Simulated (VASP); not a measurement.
# Na (I4/mmm) in VASP: a series of runs

Runs on Na. Level: PBEsol. Tasks: single point.

Everything below comes from runs of VASP 6.6.1. Logs are shortened: lines on timing, memory, paths and dates and some standing lists are left out, and cuts for length are marked.

## (1) The cell of the first run

It takes space group I4/mmm (No. 139, tetragonal). The conventional cell has a = 3.541 Å, b = 3.541 Å, c = 5.485 Å, α = 90.00°, β = 90.00°, γ = 90.00°. Na (site symmetry 4/mmm) has 12 Na at 3.54 to 3.71 Å within 4.7 Å.

## (2) Single point, PBEsol

File INCAR:

```
PREC = Accurate ; ENCUT = 520
EDIFF = 1E-7 ; ISMEAR = 0
SIGMA = 0.15 ; LREAL = F
LASPH = T ; NELM = 80
ALGO = Fast ; ISIF = 2
LWAVE = F ; LCHARG = F
GGA = PS ; NBANDS = 10
```

File KPOINTS:

```
Automatic mesh
0
Gamma
  16 16 16
```

File POSCAR:

```
Na
1.0
   -1.7704000000      1.7704000000      2.7427000000
    1.7704000000     -1.7704000000      2.7427000000
    1.7704000000      1.7704000000     -2.7427000000
Na
1
Direct
    0.0000000000      0.0000000000      0.0000000000
```

Potentials or basis: VASP PAW PBE potentials, release 64 (Na_pv).

The run is started by

```bash
$ cat potpaw_PBE.64/Na_pv/POTCAR > POTCAR
$ mpirun -np 1 vasp_std > vasp.out
```

OUTCAR:

```text
PREC = Accurate
   ENCUT = 520
   EDIFF = 1E-7
   ISMEAR = 0
   LREAL = F
   LASPH = T
   NELM = 80
   ISIF = 2
   GGA = PS

 ion  position               nearest neighbor table
   1  0.000  0.000  0.000-

  LATTYP: Found a body centered tetragonal cell.
 ALAT       =     3.5408000000
 C/A-ratio  =     1.5491979214

  Lattice vectors:

 A1 = (  -1.7704000000,   1.7704000000,   2.7427000000)
 A2 = (   1.7704000000,  -1.7704000000,   2.7427000000)
 A3 = (   1.7704000000,   1.7704000000,  -2.7427000000)

Analysis of symmetry for initial positions (statically):
=====================================================================
 Subroutine PRICEL returns:
 Original cell was already a primitive cell.

 Routine SETGRP: Setting up the symmetry group for a
 body centered tetragonal supercell.

 Subroutine GETGRP returns: Found 16 space group operations
 (whereof 16 operations were pure point group operations)
 out of a pool of 16 trial point group operations.

The static configuration has the point symmetry D_4h.

Analysis of symmetry for dynamics (positions and initial velocities):
=====================================================================
 Subroutine PRICEL returns:
 Original cell was already a primitive cell.

 Routine SETGRP: Setting up the symmetry group for a
 body centered tetragonal supercell.

 Subroutine GETGRP returns: Found 16 space group operations
 (whereof 16 operations were pure point group operations)
 out of a pool of 16 trial point group operations.

The dynamic configuration has the point symmetry D_4h.

 Subroutine INISYM returns: Found 16 space group operations
 (whereof 16 operations are pure point group operations),
 and found     1 'primitive' translations

----------------------------------------------------------------------------------------

                                     Primitive cell

  volume of cell :      34.3860

  direct lattice vectors                    reciprocal lattice vectors
    -1.770400000  1.770400000  2.742700000     0.000000000  0.282422052  0.182302111
     1.770400000 -1.770400000  2.742700000     0.282422052  0.000000000  0.182302111
     1.770400000  1.770400000 -2.742700000     0.282422052  0.282422052  0.000000000

  length of vectors
     3.713628362  3.713628362  3.713628362     0.336149185  0.336149185  0.399405096

  position of ions in fractional coordinates (direct lattice)
     0.000000000  0.000000000  0.000000000

  ion indices of the primitive-cell ions
   primitive index   ion index
                 1           1

----------------------------------------------------------------------------------------

 KPOINTS: Automatic mesh

Automatic generation of k-mesh.
 Grid dimensions read from file:
 generate k-points for:   16   16   16

 Generating k-lattice:

  Cartesian coordinates                     Fractional coordinates (reciprocal lattice)
     0.000000000  0.017651378  0.011393882     0.062500000  0.000000000  0.000000000
     0.017651378  0.000000000  0.011393882     0.000000000  0.062500000  0.000000000
     0.017651378  0.017651378  0.000000000     0.000000000  0.000000000  0.062500000

  Length of vectors
     0.021009324  0.021009324  0.024962818

  Shift w.r.t. Gamma in fractional coordinates (k-lattice)
     0.000000000  0.000000000  0.000000000

 Subroutine IBZKPT returns following result:
 ===========================================

 Found    349 irreducible k-points:

 Following reciprocal coordinates:
            Coordinates               Weight
  0.000000  0.000000  0.000000      1.000000
  0.062500  0.000000  0.000000      8.000000
  0.125000  0.000000  0.000000      8.000000
  0.187500 -0.000000  0.000000      8.000000
  0.250000  0.000000  0.000000      8.000000
  0.312500  0.000000 -0.000000      8.000000
[... 16 lines left out ...]
 -0.125000  0.062500  0.000000     16.000000
 -0.062500  0.062500  0.000000      4.000000
 [... further k-points ...]
   k-points           NKPTS =    349   k-points in BZ     NKDIM =    349   number of bands    NBANDS=     10
   number of dos      NEDOS =    301   number of ions     NIONS =      1
   total plane-waves  NPLWV =  21952
   dimension x,y,z NGX =    28 NGY =   28 NGZ =   28
   dimension x,y,z NGXF=    56 NGYF=   56 NGZF=   56
   ions per type =               1
   NGX,Y,Z   is equivalent  to a cutoff of  12.53, 12.53, 12.53 a.u.
   NGXF,Y,Z  is equivalent  to a cutoff of  25.07, 25.07, 25.07 a.u.
 SYSTEM =  unknown system
   PREC   = accura    normal or accurate (medium, high low for compatibility)
   ISTART =      0    job   : 0-new  1-cont  2-samecut
   ICHARG =      2    charge: 1-file 2-atom 10-const
   ISPIN  =      1    spin polarized calculation?
   LNONCOLLINEAR =      F non collinear calculations
   LSORBIT =      F    spin-orbit coupling
   LASPH  =      T    aspherical Exc in radial PAW
   ENCUT  =  520.0 eV  38.22 Ry    6.18 a.u.   6.90  6.90  6.90*2*pi/ulx,y,z
   NELM   =     80;   NELMIN=  2; NELMDL= -5     # of ELM steps
   EDIFF  = 0.1E-06   stopping-criterion for ELM
   LREAL  =      F    real-space projection
   EDIFFG = 0.1E-05   stopping-criterion for IOM
   NSW    =      0    number of steps for IOM
   IBRION =     -1    ionic relax: 0-MD 1-quasi-New 2-CG
   NFREE  =      0    steps in history (QN), initial steepest desc. (CG)
   ISIF   =      2    stress and relaxation
   ISYM   =      2    0-nonsym 1-usesym 2-fastsym
   POTIM  = 0.5000    time-step for ionic-motion
   TEBEG  =    0.0;   TEEND  =   0.0 temperature during run
   PSTRESS=    0.0 pullay stress
   NELECT =       7.0000    total number of electrons
   NUPDOWN=      -1.0000    fix difference up-down
   EMIN   =  10.00;   EMAX   =-10.00  energy-range for DOS
   EFERMI =   0.00;   METHOD = LEGACY
   ISMEAR =     0;   SIGMA  =   0.15  broadening in eV -4-tet -1-fermi 0-gaus
   EFERMI_NEDOS =   21; number of points for ismear=-14 and -15
   IALGO  =     68    algorithm
   IMIX   =      4    mixing-type and parameters
     AMIX     =   0.40;   BMIX     =  1.00
     AMIX_MAG =   1.60;   BMIX_MAG =  1.00
  volume/ion in A,a.u.               =      34.39       232.05
  Fermi-wavevector in a.u.,A,eV,Ry     =   0.963046  1.819894 12.618833  0.927458
  Thomas-Fermi vector in A             =   2.092558
   LORBIT       =      0    0 simple, 1 ext, 2 COOP (PROOUT), +10 PAW based schemes
   GGA     = PS    functional components
   LHFCALC =     F    Hartree Fock is set to
   AEXX    =    0.0000 exact exchange contribution
   IVDW    =     0    specifies the selected vdW correction
   LEPSILON=     F    determine dielectric tensor
   LRPA    =     F    only Hartree local field effects (RPA)
 non-spin polarized calculation
 RMM-DIIS sequential band-by-band and
 Gauss-broadening in eV      SIGMA  =   0.15
  energy-cutoff  :      520.00
  volume of cell :       34.39
 maximum number of plane-waves:       950
   NGX = 13   NGY = 13   NGZ = 13

 number of electron       7.0000002 magnetization

 Free energy of the ion-electron system (eV)
  ---------------------------------------------------
  ext. energy  EPLUGINS =         0.00000000
  ---------------------------------------------------
  free energy    TOTEN  =        -1.39785400 eV

  energy without entropy =       -1.39247631  energy(sigma->0) =       -1.39516516

 E-fermi :   0.5443     XC(G=0):  -6.7028

 val. band max:        0.5435361164   @ k =  -0.4375   0.3125   0.0625
 cond. band min:       0.5584390085   @ k =  -0.3750   0.3750   0.0625
 fundamental gap:      0.0149028921
 Fermi energy:         0.5442700732

 k-point     1 :       0.0000    0.0000    0.0000
  band No.  band energies     occupation
      1     -24.2015      2.00000
      2     -24.2015      2.00000
      3     -24.2014      2.00000
      4      -2.9139      2.00000
      5      11.9108      0.00000
      6      12.2649      0.00000
      7      12.2649      0.00000
      8      13.3072      0.00000
      9      13.9451      0.00000
     10      13.9571      0.00000

 k-point     2 :       0.0625    0.0000    0.0000
  band No.  band energies     occupation
      1     -24.2033      2.00000
      2     -24.2017      2.00000
      3     -24.2017      2.00000
      4      -2.8450      2.00000
      5      10.9967      0.00000
      6      11.8566      0.00000
      7      12.1659      0.00000
      8      13.4467      0.00000
      9      14.1609      0.00000
     10      14.1860      0.00000

 k-point     3 :       0.1250    0.0000    0.0000
  band No.  band energies     occupation
      1     -24.2085      2.00000
      2     -24.2027      2.00000
      3     -24.2020      2.00000
      4      -2.6390      2.00000
      5       9.4057      0.00000
      6      11.4946      0.00000
      7      11.9672      0.00000
      8      13.0286      0.00000
      9      14.0337      0.00000
     10      14.6612      0.00000

 k-point     4 :       0.1875   -0.0000    0.0000
  band No.  band energies     occupation
      1     -24.2163      2.00000
      2     -24.2042      2.00000
      3     -24.2026      2.00000
      4      -2.2976      2.00000
      5       7.8315      0.00000
      6      11.1344      0.00000
      7      11.7854      0.00000
      8      12.5492      0.00000
      9      13.5580      0.00000
     10      15.2029      0.00000
[... 222 lines left out ...]
 k-point    22 :      -0.1875    0.0625   -0.0000
  band No.  band energies     occupation
      1     -24.2147      2.00000
      2     -24.2043      2.00000
      3     -24.2030      2.00000
      4      -2.3496      2.00000
      5       8.3225      0.00000
      6      10.6000      0.00000
      7      11.3634      0.00000
      8      13.6590      0.00000
      9      13.7777      0.00000
     10      14.4956      0.00000

 k-point    23 :      -0.1250    0.0625    0.0000
  band No.  band energies     occupation
      1     -24.2076      2.00000
      2     -24.2031      2.00000
      3     -24.2025      2.00000
      4      -2.6511      2.00000
      5       9.8823      0.00000
      6      10.9971      0.00000
      7      11.5312      0.00000
      8      13.3130      0.00000
      9      14.3401      0.00000
     10      14.7917      0.00000

 k-point    24 :      -0.0625    0.0625    0.0000
  band No.  band energies     occupation
      1     -24.2034      2.00000
      2     -24.2025      2.00000
      3     -24.2019      2.00000
      4      -2.8167      2.00000
      5      11.2958      0.00000
      6      11.3512      0.00000
      7      11.6040      0.00000
      8      13.4145      0.00000
      9      14.4632      0.00000
     10      14.6933      0.00000

 [... further k-points ...]

------------------------ aborting loop because EDIFF is reached ----------------------------------------

  FORCE on cell =-STRESS in cart. coord.  units (eV):
  Direction    XX          YY          ZZ          XY          YZ          ZX
  --------------------------------------------------------------------------------------
  -------------------------------------------------------------------------------------
  Total        0.1384375      0.1384375      0.0540524      0.0000000      0.0000000      0.0000000
  in kB        6.4503514      6.4503514      2.5185123      0.0000000      0.0000000      0.0000000
  external PRESSURE =       5.1397384 kB  Pullay stress =       0.0000000 kB

 VOLUME and BASIS-vectors are now :
 -----------------------------------------------------------------------------
  energy-cutoff  :      520.00
  volume of cell :       34.39
      direct lattice vectors                 reciprocal lattice vectors
    -1.770400000  1.770400000  2.742700000     0.000000000  0.282422052  0.182302111
     1.770400000 -1.770400000  2.742700000     0.282422052  0.000000000  0.182302111
     1.770400000  1.770400000 -2.742700000     0.282422052  0.282422052  0.000000000

 POSITION                                       TOTAL-FORCE (eV/Angst)
 -----------------------------------------------------------------------------------
      0.00000      0.00000      0.00000         0.000000     -0.000000      0.000000
 -----------------------------------------------------------------------------------
    total drift:                                0.000000      0.000000      0.000000

  FREE ENERGIE OF THE ION-ELECTRON SYSTEM (eV)
  ---------------------------------------------------
  free  energy   TOTEN  =        -1.3978539999 eV

  energy  without entropy=       -1.3924763112  energy(sigma->0) =       -1.39516516
```

It took 1.8 min on 1 thread of AMD EPYC 7R43 (Zen 3), shared host; peak memory 0.18 GiB.

Results:

| Property | Result |
| --- | --- |
| Free energy | -1.3979 eV |
| Pressure | 0.5 GPa |
| Band gap on the k mesh | zero (an odd number of electrons rules out a gap without spin polarisation) |

Stress tensor (GPa, compression positive):
```
0.65 0.00 0.00
0.00 0.65 0.00
0.00 0.00 0.25
```

Levels at points of the mesh, in eV from the Fermi level:
```csv
k point,band 2,band 3,band 4,band 5,band 6,band 7
"(0.00, 0.00, 0.00)",-24.75,-24.75,-3.46,11.37,11.72,11.72
"(0.50, 0.00, 0.00)",-24.75,-24.75,0.55,1.05,9.79,10.48
"(0.50, 0.50, 0.00)",-24.77,-24.76,2.17,2.71,6.24,7.17
"(0.50, 0.50, 0.50)",-24.76,-24.76,1.22,1.81,7.04,8.22
```

Caveat: the PAW data sets were made with another functional, which shifts forces and pressure a little.

## (3) Single point, PBEsol

This run uses another cell than the first one, of 34.47 Å³/atom.

File INCAR:

```
PREC = Accurate
ENCUT = 520
EDIFF = 1E-6
ISMEAR = 0
SIGMA = 0.15
LREAL = False
LASPH = True
NELM = 80
ALGO = Fast
ISIF = 2
LWAVE = False
LCHARG = False
GGA = PS
NBANDS = 10
```

KPOINTS is that of step 2.

File POSCAR:

```
Na
1.0
   -1.8635719553      1.8635719553      2.4815000000
    1.8635719553     -1.8635719553      2.4815000000
    1.8635719553      1.8635719553     -2.4815000000
Na
1
Direct
    0.0000000000      0.0000000000      0.0000000000
```

Potentials or basis: VASP PAW PBE potentials, release 64 (Na_pv).

The run is started by

```bash
$ cat potpaw_PBE.64/Na_pv/POTCAR > POTCAR
$ mpirun -np 1 vasp_std > vasp.out
```

Run time: 98 s. Hardware: 1 thread of AMD EPYC 7R43 (Zen 3), shared host; peak memory 0.18 GiB.

Results (log left out):

* Free energy: -1.4001 eV
* Pressure: 0.6 GPa
* Band gap on the k mesh: zero (an odd number of electrons rules out a gap without spin polarisation)

Levels at points of the mesh, in eV from the Fermi level:
```
           k point  band 1  band 2  band 3  band 4  band 5  band 6  band 7  band 8  band 9
(0.00, 0.00, 0.00)  -24.74  -24.74  -24.74   -3.45   11.49   11.49   11.70   12.71   13.35
(0.50, 0.00, 0.00)  -24.79  -24.75  -24.75    0.54    1.04   10.09   10.88   11.28   11.35
(0.50, 0.50, 0.00)  -24.79  -24.76  -24.75    1.62    2.20    6.67    7.73    7.76    9.90
(0.50, 0.50, 0.50)  -24.79  -24.76  -24.76    2.28    2.81    6.10    7.04    7.04    9.37
```

Caveat: the PAW data sets were made with another functional, which shifts forces and pressure a little.
